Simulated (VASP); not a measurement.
# Cu3O2 (I4/mmm) in VASP: notebook

Runs on Cu3O2. Level: LDA. Tasks: single point.

Program: VASP 6.6.1. These are calculated values, not measurements. Logs are shortened: lines on timing, memory, paths and dates and some standing lists are left out, and cuts for length are marked.

### 1 The cell of the first run

The structure is tetragonal, space group I4/mmm (No. 139). The conventional cell has a = 4.027 Å, b = 4.027 Å, c = 7.368 Å, α = 90.00°, β = 90.00°, γ = 90.00°. Cu (site symmetry -4m2) has 2 O at 1.84 Å within 2.4 Å. Cu (site symmetry 4/mmm) has 4 O at 2.01 Å and 8 Cu at 2.73 Å within 2.8 Å. Within 2.4 Å of O (site symmetry mmm) lie 4 Cu at 1.84 to 2.01 Å.

### 2 Single point, LDA

INCAR reads:

```
SYSTEM = Cu3O2
  PREC = Accurate
  ENCUT = 520
  EDIFF = 1E-6
  ISMEAR = 0
  SIGMA = 0.15
  LREAL = .FALSE.
  LASPH = .TRUE.
  NELM = 80
  ALGO = Normal
  ISIF = 2
  LWAVE = .FALSE.
  LCHARG = .FALSE.
  NBANDS = 30
```

KPOINTS reads:

```
Automatic mesh
0
G
  14 14 14
  0 0 0
```

POSCAR reads:

```
Cu3O2
1.0
   -2.0136500000      2.0136500000      3.6842000000
    2.0136500000     -2.0136500000      3.6842000000
    2.0136500000      2.0136500000     -3.6842000000
Cu O
3 2
Direct
    0.2500000000      0.7500000000      0.5000000000
    0.7500000000      0.2500000000      0.5000000000
    0.0000000000      0.0000000000      0.0000000000
    0.0000000000      0.5000000000      0.5000000000
    0.5000000000      0.0000000000      0.5000000000
```

Potentials or basis: VASP PAW LDA potentials, release 64 (Cu, O).

Command:

```
$ cat potpaw_LDA.64/Cu/POTCAR potpaw_LDA.64/O/POTCAR > POTCAR
$ mpirun -np 1 vasp_std > vasp.out
```

OUTCAR:

```text
SYSTEM = Cu3O2
   PREC = Accurate
   ENCUT = 520
   EDIFF = 1E-6
   ISMEAR = 0
   LREAL = .FALSE.
   LASPH = .TRUE.
   NELM = 80
   ISIF = 2

 ion  position               nearest neighbor table
   1  0.250  0.750  0.500-   4 1.84   5 1.84   3 2.73   3 2.73   3 2.73   3 2.73
   2  0.750  0.250  0.500-   4 1.84   5 1.84   3 2.73   3 2.73   3 2.73   3 2.73
   3  0.000  0.000  0.000-   4 2.01   5 2.01   4 2.01   5 2.01   2 2.73   1 2.73   1 2.73   2 2.73
                             2 2.73   1 2.73   1 2.73   2 2.73
   4  0.000  0.500  0.500-   1 1.84   2 1.84   3 2.01   3 2.01
   5  0.500  0.000  0.500-   1 1.84   2 1.84   3 2.01   3 2.01

  LATTYP: Found a body centered tetragonal cell.
 ALAT       =     4.0273000000
 C/A-ratio  =     1.8296128920

  Lattice vectors:

 A1 = (  -2.0136500000,   2.0136500000,   3.6842000000)
 A2 = (   2.0136500000,  -2.0136500000,   3.6842000000)
 A3 = (   2.0136500000,   2.0136500000,  -3.6842000000)

Analysis of symmetry for initial positions (statically):
=====================================================================
 Subroutine PRICEL returns:
 Original cell was already a primitive cell.

 Routine SETGRP: Setting up the symmetry group for a
 body centered tetragonal supercell.

 Subroutine GETGRP returns: Found 16 space group operations
 (whereof 16 operations were pure point group operations)
 out of a pool of 16 trial point group operations.

The static configuration has the point symmetry D_4h.

Analysis of symmetry for dynamics (positions and initial velocities):
=====================================================================
 Subroutine PRICEL returns:
 Original cell was already a primitive cell.

 Routine SETGRP: Setting up the symmetry group for a
 body centered tetragonal supercell.

 Subroutine GETGRP returns: Found 16 space group operations
 (whereof 16 operations were pure point group operations)
 out of a pool of 16 trial point group operations.

The dynamic configuration has the point symmetry D_4h.

 Subroutine INISYM returns: Found 16 space group operations
 (whereof 16 operations are pure point group operations),
 and found     1 'primitive' translations

----------------------------------------------------------------------------------------

                                     Primitive cell

  volume of cell :      59.7546

  direct lattice vectors                    reciprocal lattice vectors
    -2.013650000  2.013650000  3.684200000     0.000000000  0.248305316  0.135714673
     2.013650000 -2.013650000  3.684200000     0.248305316  0.000000000  0.135714673
     2.013650000  2.013650000 -3.684200000     0.248305316  0.248305316  0.000000000

  length of vectors
     4.656490340  4.656490340  4.656490340     0.282973502  0.282973502  0.351156746

  position of ions in fractional coordinates (direct lattice)
     0.250000000  0.750000000  0.500000000
     0.750000000  0.250000000  0.500000000
     0.000000000  0.000000000  0.000000000
     0.000000000  0.500000000  0.500000000
     0.500000000  0.000000000  0.500000000

  ion indices of the primitive-cell ions
   primitive index   ion index
                 1           1
                 2           2
                 3           3
                 4           4
                 5           5

----------------------------------------------------------------------------------------

 KPOINTS: Automatic mesh

Automatic generation of k-mesh.
 Grid dimensions read from file:
 generate k-points for:   14   14   14

 Generating k-lattice:

  Cartesian coordinates                     Fractional coordinates (reciprocal lattice)
     0.000000000  0.017736094  0.009693905     0.071428571  0.000000000  0.000000000
     0.017736094  0.000000000  0.009693905     0.000000000  0.071428571  0.000000000
     0.017736094  0.017736094  0.000000000     0.000000000  0.000000000  0.071428571

  Length of vectors
     0.020212393  0.020212393  0.025082625

  Shift w.r.t. Gamma in fractional coordinates (k-lattice)
     0.000000000  0.000000000  0.000000000

 Subroutine IBZKPT returns following result:
 ===========================================

 Found    244 irreducible k-points:

 Following reciprocal coordinates:
            Coordinates               Weight
  0.000000  0.000000  0.000000      1.000000
  0.071429 -0.000000  0.000000      8.000000
  0.142857 -0.000000  0.000000      8.000000
  0.214286 -0.000000  0.000000      8.000000
  0.285714  0.000000  0.000000      8.000000
  0.357143  0.000000 -0.000000      8.000000
[... 16 lines left out ...]
  0.214286  0.142857  0.000000     16.000000
  0.285714  0.142857  0.000000     16.000000
 [... further k-points ...]
   k-points           NKPTS =    244   k-points in BZ     NKDIM =    244   number of bands    NBANDS=     30
   number of dos      NEDOS =    301   number of ions     NIONS =      5
   total plane-waves  NPLWV =  46656
   dimension x,y,z NGX =    36 NGY =   36 NGZ =   36
   dimension x,y,z NGXF=    72 NGYF=   72 NGZF=   72
   ions per type =               3   2
   NGX,Y,Z   is equivalent  to a cutoff of  12.85, 12.85, 12.85 a.u.
   NGXF,Y,Z  is equivalent  to a cutoff of  25.71, 25.71, 25.71 a.u.
 SYSTEM =  Cu3O2
   PREC   = accura    normal or accurate (medium, high low for compatibility)
   ISTART =      0    job   : 0-new  1-cont  2-samecut
   ICHARG =      2    charge: 1-file 2-atom 10-const
   ISPIN  =      1    spin polarized calculation?
   LNONCOLLINEAR =      F non collinear calculations
   LSORBIT =      F    spin-orbit coupling
   LASPH  =      T    aspherical Exc in radial PAW
   ENCUT  =  520.0 eV  38.22 Ry    6.18 a.u.   8.66  8.66  8.66*2*pi/ulx,y,z
   NELM   =     80;   NELMIN=  2; NELMDL= -5     # of ELM steps
   EDIFF  = 0.1E-05   stopping-criterion for ELM
   LREAL  =      F    real-space projection
[... 7 lines left out ...]
   TEBEG  =    0.0;   TEEND  =   0.0 temperature during run
   PSTRESS=    0.0 pullay stress
   NELECT =      45.0000    total number of electrons
   NUPDOWN=      -1.0000    fix difference up-down
   EMIN   =  10.00;   EMAX   =-10.00  energy-range for DOS
   EFERMI =   0.00;   METHOD = LEGACY
   ISMEAR =     0;   SIGMA  =   0.15  broadening in eV -4-tet -1-fermi 0-gaus
   EFERMI_NEDOS =   21; number of points for ismear=-14 and -15
   IALGO  =     38    algorithm
   IMIX   =      4    mixing-type and parameters
     AMIX     =   0.40;   BMIX     =  1.00
     AMIX_MAG =   1.60;   BMIX_MAG =  1.00
  volume/ion in A,a.u.               =      11.95        80.65
  Fermi-wavevector in a.u.,A,eV,Ry     =   1.489436  2.814627 30.183445  2.218421
  Thomas-Fermi vector in A             =   2.602345
   LORBIT       =      0    0 simple, 1 ext, 2 COOP (PROOUT), +10 PAW based schemes
   GGA     = CA    functional components
   LHFCALC =     F    Hartree Fock is set to
   AEXX    =    0.0000 exact exchange contribution
   IVDW    =     0    specifies the selected vdW correction
   LEPSILON=     F    determine dielectric tensor
   LRPA    =     F    only Hartree local field effects (RPA)
 non-spin polarized calculation
 Gauss-broadening in eV      SIGMA  =   0.15
  energy-cutoff  :      520.00
  volume of cell :       59.75
 maximum number of plane-waves:      1653
   NGX = 17   NGY = 17   NGZ = 17

 number of electron      45.0000022 magnetization

 Free energy of the ion-electron system (eV)
  ---------------------------------------------------
  ext. energy  EPLUGINS =         0.00000000
  ---------------------------------------------------
  free energy    TOTEN  =       -27.09322387 eV

  energy without entropy =      -27.07072214  energy(sigma->0) =      -27.08197300

 E-fermi :   4.1144     XC(G=0): -11.6994

 val. band max:        4.1121252247   @ k =   0.4286   0.0714   0.0714
 cond. band min:       4.1151974446   @ k =   0.2143   0.1429   0.0714
 fundamental gap:      0.0030722199
 Fermi energy:         4.1143889622

 k-point     1 :       0.0000    0.0000    0.0000
  band No.  band energies     occupation
      1     -14.7276      2.00000
      2     -13.4234      2.00000
      3      -2.4552      2.00000
      4      -1.4614      2.00000
      5      -1.4614      2.00000
      6      -0.9134      2.00000
[... 22 lines left out ...]
     29      14.9716      0.00000
     30      15.1057      0.00000

 k-point     2 :       0.0714   -0.0000    0.0000
  band No.  band energies     occupation
      1     -14.7085      2.00000
      2     -13.4357      2.00000
      3      -2.4475      2.00000
      4      -1.5098      2.00000
      5      -1.4424      2.00000
      6      -0.9811      2.00000
[... 22 lines left out ...]
     29      14.6734      0.00000
     30      15.5410      0.00000

 k-point     3 :       0.1429   -0.0000    0.0000
  band No.  band energies     occupation
      1     -14.6525      2.00000
      2     -13.4730      2.00000
      3      -2.4246      2.00000
      4      -1.6440      2.00000
      5      -1.3860      2.00000
      6      -1.1307      2.00000
[... 22 lines left out ...]
     29      14.5276      0.00000
     30      16.0426      0.00000

 k-point     4 :       0.2143   -0.0000    0.0000
  band No.  band energies     occupation
      1     -14.5635      2.00000
      2     -13.5347      2.00000
      3      -2.3862      2.00000
      4      -1.8346      2.00000
      5      -1.3119      2.00000
      6      -1.2947      2.00000
[... 616 lines left out ...]
     29      14.4901      0.00000
     30      15.3429      0.00000

 k-point    23 :       0.2143    0.1429    0.0000
  band No.  band energies     occupation
      1     -14.4486      2.00000
      2     -13.6206      2.00000
      3      -2.0975      2.00000
      4      -1.9129      2.00000
      5      -1.8143      2.00000
      6      -1.3166      2.00000
[... 22 lines left out ...]
     29      14.3371      0.00000
     30      15.3999      0.00000

 k-point    24 :       0.2857    0.1429    0.0000
  band No.  band energies     occupation
      1     -14.3277      2.00000
      2     -13.7077      2.00000
      3      -2.1235      2.00000
      4      -2.0558      2.00000
      5      -1.9360      2.00000
      6      -1.2457      2.00000
[... 22 lines left out ...]
     29      14.1308      0.00000
     30      15.3591      0.00000

 [... further k-points ...]

------------------------ aborting loop because EDIFF is reached ----------------------------------------

  FORCE on cell =-STRESS in cart. coord.  units (eV):
  Direction    XX          YY          ZZ          XY          YZ          ZX
  --------------------------------------------------------------------------------------
  -------------------------------------------------------------------------------------
  Total       -2.9339663     -2.9339663     -6.0534333      0.0000000     -0.0000000      0.0000000
  in kB      -78.6673534    -78.6673534   -162.3084690      0.0000000     -0.0000000      0.0000000
  external PRESSURE =    -106.5477253 kB  Pullay stress =       0.0000000 kB

 VOLUME and BASIS-vectors are now :
 -----------------------------------------------------------------------------
  energy-cutoff  :      520.00
  volume of cell :       59.75
      direct lattice vectors                 reciprocal lattice vectors
    -2.013650000  2.013650000  3.684200000     0.000000000  0.248305316  0.135714673
     2.013650000 -2.013650000  3.684200000     0.248305316  0.000000000  0.135714673
     2.013650000  2.013650000 -3.684200000     0.248305316  0.248305316  0.000000000

 POSITION                                       TOTAL-FORCE (eV/Angst)
 -----------------------------------------------------------------------------------
      2.01365      0.00000      1.84210        -0.000000      0.000000     -0.000000
      0.00000      2.01365      1.84210         0.000000     -0.000000     -0.000000
      0.00000      0.00000      0.00000        -0.000000      0.000000      0.000000
      2.01365      0.00000      0.00000        -0.000000      0.000000      0.000000
      0.00000      2.01365      0.00000        -0.000000      0.000000      0.000000
 -----------------------------------------------------------------------------------
    total drift:                                0.000000      0.000000      0.000000

  FREE ENERGIE OF THE ION-ELECTRON SYSTEM (eV)
  ---------------------------------------------------
  free  energy   TOTEN  =       -27.0932238739 eV

  energy  without entropy=      -27.0707221359  energy(sigma->0) =      -27.08197300
```

Wall time 7.7 min (1 thread of Intel Xeon Platinum 8375C at 2.90GHz (Ice Lake), shared host); peak memory 0.43 GiB.

Results:

| Item | Value |
| --- | --- |
| Free energy | -27.0932 eV |
| Pressure | -10.7 GPa |
| Band gap on the k mesh | zero (an odd number of electrons rules out a gap without spin polarisation) |

Caveat: the stress differs along the axes, from -16 to -8 GPa.

### 3 Single point, LDA

This run uses another cell than the first one, of 12.02 Å³/atom.

INCAR reads:

```
  ALGO = Normal
  EDIFF = 1E-7
  ENCUT = 520
  ISIF = 2
  ISMEAR = 0
  LASPH = T
  LCHARG = F
  LREAL = F
  LWAVE = F
  NBANDS = 30
  NELM = 60
  PREC = Accurate
  SIGMA = 0.15
```

KPOINTS reads:

```
k-points
0
Gamma
  14 14 14
```

Changes to POSCAR since step 2:

```diff
@@ -2,5 +2,5 @@
 1.0
-   -2.0136500000      2.0136500000      3.6842000000
-    2.0136500000     -2.0136500000      3.6842000000
-    2.0136500000      2.0136500000     -3.6842000000
+   -1.9941000000      1.9941000000      3.7799000000
+    1.9941000000     -1.9941000000      3.7799000000
+    1.9941000000      1.9941000000     -3.7799000000
 Cu O
```

Potentials or basis: VASP PAW LDA potentials, release 64 (Cu, O).

Command:

```
$ cat potpaw_LDA.64/Cu/POTCAR potpaw_LDA.64/O/POTCAR > POTCAR
$ mpirun -np 1 vasp_std > vasp.out
```

Wall time 9.2 min (1 thread of Intel Xeon Platinum 8375C at 2.90GHz (Ice Lake), shared host); peak memory 0.43 GiB.

It converged, with:

```yaml
Free_energy: -26.9503 eV
Pressure: -13.8 GPa
Band_gap_on_the_k_mesh: zero (an odd number of electrons rules out a gap without spin polarisation)
```

Stress tensor (GPa, compression positive):
```
 -8.09   0.00   0.00
  0.00  -8.09   0.00
  0.00   0.00 -25.36
```

Levels at points of the mesh, in eV from the Fermi level:
```
           k point  band 21  band 22  band 23  band 24  band 25  band 26
(0.00, 0.00, 0.00)    -0.86    -0.86     0.24     0.35     5.16     5.16
(0.50, 0.00, 0.00)    -0.92    -0.50    -0.25     2.58     3.00     8.11
(0.50, 0.50, 0.00)    -0.32    -0.23     0.48     1.42     3.43     3.54
(0.50, 0.50, 0.50)    -1.32    -0.35    -0.35     3.42     4.25     6.23
```

Caveat: the stress differs along the axes, from -25 to -8 GPa. With open d or f shells a metallic result of LDA can be an artefact of self-interaction; +U or a hybrid may open a gap.
